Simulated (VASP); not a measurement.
Runs of VASP 6.6.1 on SiF. The structure is that of space group R-3m (No. 166), or close to it. The cells are those of the table. 

```tsv
task	level	cell	cutoff (eV)	gap on the mesh (eV)	pressure (GPa)
single point	r2SCAN	a = 4.192 Å, angles 36.5°, 2 atoms	520	none	-0.3
single point	r2SCAN+D3(BJ)	a = 4.194 Å, angles 37.2°, 2 atoms	520	none	-3.8
single point	r2SCAN+D4	a = 4.181 Å, angles 36.4°, 2 atoms	520	none	-0.2
electric field gradients	PBE	a = 4.194 Å, angles 37.2°, 2 atoms	520	none	0.0
single point	r2SCAN+D3(BJ)	a = 4.177 Å, angles 36.4°, 2 atoms	520	none	-0.3
single point	r2SCAN+D3(BJ)	a = 4.180 Å, angles 36.4°, 2 atoms	520	none	(a)
relaxation of cell and atoms	r2SCAN	relaxed from a = 4.194 Å, angles 37.2°, 2 atoms	600	none	0.0
```

Alike in all rows: potentials or basis VASP PAW PBE potentials, release 64 (Si, F); no spin polarisation; k mesh 12 × 12 × 12; smearing fermi-dirac 0.05 eV.

**Question.** Fill in the values left out.

**Answer.** (a) -0.6.

Caveats: an odd number of electrons without spin polarisation forces a metal; a magnetic or distorted state may lie lower; the PAW data sets were made with another functional, which shifts forces and pressure a little (at least some runs); three body term missing (at least some runs); the cell stands under tension (at least some runs).

A gap of «none» marks levels without a gap at the run's occupations.

Cost: 7 timed runs behind this (inputs of 2 atoms) took 61 s to 21 min of wall time each (median 3.2 min), on one MPI rank of AMD EPYC 9R45 (Zen 5) or Intel Xeon (Emerald Rapids). For example: r2SCAN+D3(BJ) single point (3 runs), 3 to 3.5 min each; r2SCAN cell relaxation, 21 min. The times give a sense of scale, and aren't a controlled comparison. The hosts were shared with other jobs, which can slow a run.
